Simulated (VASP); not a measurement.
Crystal: Si13Ge3.

```
CELL_PARAMETERS angstrom
10.95784 0.00000 0.00000
0.00000 10.95784 0.00000
0.00000 0.00000 10.95784
ATOMIC_POSITIONS crystal
Si 0.99891 0.00009 0.00085
Si 0.00430 0.50079 0.00144
Si 0.00063 0.50010 0.50230
Si 0.49880 0.00058 0.99691
Si 0.50010 0.99887 0.49955
Si 0.49804 0.49851 0.00302
Si 0.12288 0.12844 0.12667
Si 0.12434 0.12488 0.62281
Si 0.12593 0.62520 0.62708
Si 0.62425 0.12389 0.12449
Si 0.62147 0.12417 0.62785
Si 0.62458 0.62599 0.12525
Si 0.62472 0.62520 0.62439
Si 0.25395 0.24635 0.99922
Si 0.24909 0.24945 0.50039
Si 0.24863 0.75037 0.50102
Si 0.75256 0.24993 0.00306
Si 0.74821 0.25245 0.49777
Si 0.75019 0.74649 0.00135
Si 0.74931 0.74839 0.50001
Si 0.37428 0.37554 0.12430
Si 0.37376 0.87264 0.12802
Si 0.37758 0.87245 0.62408
Si 0.87496 0.37631 0.12353
Si 0.87927 0.87161 0.12291
Si 0.87677 0.87294 0.62357
Si 0.24994 0.99905 0.74635
Si 0.24911 0.49758 0.24749
Si 0.25097 0.49656 0.75051
Si 0.75043 0.50016 0.25020
Si 0.75006 0.49780 0.75136
Si 0.37357 0.12710 0.37735
Si 0.37430 0.12435 0.87766
Si 0.37603 0.62350 0.37568
Si 0.37576 0.62514 0.87477
Si 0.87590 0.12757 0.37255
Si 0.87403 0.12674 0.87842
Si 0.87533 0.62772 0.37619
Si 0.87642 0.62419 0.87597
Si 0.99837 0.25139 0.25146
Si 0.99988 0.25032 0.75104
Si 0.99986 0.74858 0.75109
Si 0.49892 0.25048 0.24978
Si 0.49730 0.25218 0.75046
Si 0.50146 0.74858 0.25359
Si 0.50002 0.74915 0.74678
Si 0.12257 0.37355 0.37408
Si 0.12689 0.37483 0.87640
Si 0.12627 0.87304 0.37800
Si 0.62719 0.37115 0.37529
Si 0.62409 0.37690 0.87518
Si 0.62467 0.87353 0.87300
Ge 0.99963 0.00348 0.49857
Ge 0.49998 0.49853 0.49725
Ge 0.12577 0.62506 0.12134
Ge 0.25201 0.75106 0.00092
Ge 0.37658 0.37344 0.62304
Ge 0.87595 0.37451 0.62637
Ge 0.25006 0.00104 0.25249
Ge 0.74876 0.00252 0.25172
Ge 0.75201 0.99992 0.74951
Ge 0.00209 0.75243 0.25070
Ge 0.12306 0.87533 0.87333
Ge 0.62854 0.87476 0.37470
```

```yaml
Program: VASP 6.6.1
Task: relaxation of volume and atoms at fixed shape
Functional: PBEsol
Potentials_or_basis: VASP PAW PBE potentials, release 64 (Si, Ge_d)
Cutoff: 600 eV
k_mesh: 1 × 1 × 1, shifted
Occupations: fermi-dirac, width 0.05 eV
Spin: no spin polarisation
```

At the start: pressure -0.1 GPa; volume 20.56 Å³/atom.

Problem. Where does the relaxation end?

Solution. Over 12 steps the energy falls by 10.7 meV/atom and the volume is 20.49 Å³/atom (-0.3 %); space group P1 (No. 1, to 0.1 Å) before and after.

Step by step:
```
step  energy change (eV)  largest force (eV/Å)  pressure (GPa)  volume (Å³)
   1              0.0000                1.1742           -0.14      1315.76
   2             -0.5805                0.3334           -0.01      1312.24
   3             -0.5884                0.3340            0.02      1311.77
   4             -0.6511                0.1392            0.01      1311.95
   5             -0.6594                0.1423            0.00      1312.04
   6             -0.6709                0.0653           -0.01      1312.18
   7             -0.6733                0.0807           -0.01      1312.27
   8             -0.6781                0.0453            0.01      1312.00
   9             -0.6789                0.0601            0.02      1311.84
  10             -0.6812                0.0307           -0.02      1312.37
  11             -0.6816                0.0383           -0.04      1312.67
  12             -0.6832                0.0294            0.03      1311.67
```

Final structure:
```cif
data_structure
_symmetry_space_group_name_H-M 'P 1'
_symmetry_Int_Tables_number 1
_cell_length_a 10.9465
_cell_length_b 10.9465
_cell_length_c 10.9465
_cell_angle_alpha 90.000
_cell_angle_beta 90.000
_cell_angle_gamma 90.000
_cell_volume 1311.67
loop_
_atom_site_label
_atom_site_type_symbol
_atom_site_fract_x
_atom_site_fract_y
_atom_site_fract_z
_atom_site_occupancy
Si1 Si 0.99857 0.00286 0.00116 1
Si2 Si 0.99776 0.49698 0.99768 1
Si3 Si 0.00209 0.50060 0.49926 1
Si4 Si 0.50089 0.99986 0.99910 1
Si5 Si 0.49788 0.00173 0.50256 1
Si6 Si 0.50053 0.49875 0.00068 1
Si7 Si 0.12335 0.12725 0.12475 1
Si8 Si 0.12682 0.12651 0.62660 1
Si9 Si 0.12538 0.62464 0.62535 1
Si10 Si 0.62285 0.12732 0.12191 1
Si11 Si 0.62360 0.12601 0.62458 1
Si12 Si 0.62522 0.62394 0.12537 1
Si13 Si 0.62696 0.62609 0.62749 1
Si14 Si 0.25028 0.24955 0.00026 1
Si15 Si 0.24801 0.24916 0.49890 1
Si16 Si 0.25081 0.74917 0.50114 1
Si17 Si 0.74966 0.25139 0.00011 1
Si18 Si 0.74831 0.24881 0.49845 1
Si19 Si 0.74973 0.74861 0.00017 1
Si20 Si 0.75144 0.74728 0.50265 1
Si21 Si 0.37553 0.37378 0.12509 1
Si22 Si 0.37954 0.87583 0.12501 1
Si23 Si 0.37536 0.87461 0.62549 1
Si24 Si 0.87433 0.37528 0.12460 1
Si25 Si 0.87467 0.87529 0.12140 1
Si26 Si 0.87506 0.87159 0.62547 1
Si27 Si 0.25250 0.00203 0.74775 1
Si28 Si 0.25204 0.49642 0.25159 1
Si29 Si 0.24831 0.50102 0.75219 1
Si30 Si 0.75062 0.49960 0.24950 1
Si31 Si 0.74813 0.50062 0.75255 1
Si32 Si 0.37649 0.12734 0.37684 1
Si33 Si 0.37527 0.12403 0.87579 1
Si34 Si 0.37338 0.62583 0.37318 1
Si35 Si 0.37835 0.62233 0.87296 1
Si36 Si 0.87536 0.12811 0.37438 1
Si37 Si 0.87577 0.12740 0.87720 1
Si38 Si 0.87325 0.62242 0.37727 1
Si39 Si 0.87420 0.62408 0.87522 1
Si40 Si 0.99964 0.25215 0.24975 1
Si41 Si 0.00244 0.24868 0.75255 1
Si42 Si 0.99829 0.74732 0.74885 1
Si43 Si 0.50019 0.24983 0.24936 1
Si44 Si 0.50150 0.24826 0.75295 1
Si45 Si 0.49907 0.74802 0.24862 1
Si46 Si 0.50059 0.74963 0.74976 1
Si47 Si 0.12510 0.37475 0.37502 1
Si48 Si 0.12559 0.37445 0.87583 1
Si49 Si 0.12719 0.87367 0.37729 1
Si50 Si 0.62710 0.37318 0.37174 1
Si51 Si 0.62487 0.37487 0.87603 1
Si52 Si 0.62360 0.87252 0.87683 1
Ge1 Ge 0.00016 0.00028 0.50106 1
Ge2 Ge 0.50251 0.50124 0.49822 1
Ge3 Ge 0.12540 0.62013 0.12463 1
Ge4 Ge 0.25462 0.74991 0.99880 1
Ge5 Ge 0.37349 0.37326 0.62720 1
Ge6 Ge 0.87511 0.37443 0.62592 1
Ge7 Ge 0.25120 0.00066 0.25021 1
Ge8 Ge 0.75023 0.00235 0.24732 1
Ge9 Ge 0.75003 0.99943 0.75108 1
Ge10 Ge 0.99806 0.75063 0.25180 1
Ge11 Ge 0.12349 0.87776 0.87231 1
Ge12 Ge 0.62350 0.87328 0.37760 1
```

Caveat: the PAW data sets were made with another functional, which shifts forces and pressure a little.

Cost: the PBEsol cell relaxation behind this (64 atoms in its input) took 25 min on one NVIDIA H100 GPU, with one MPI rank of AMD EPYC 7R13 (Zen 3). Command: `mpirun -np 1 vasp_std > vasp.out`. The host and GPU were shared with other jobs.
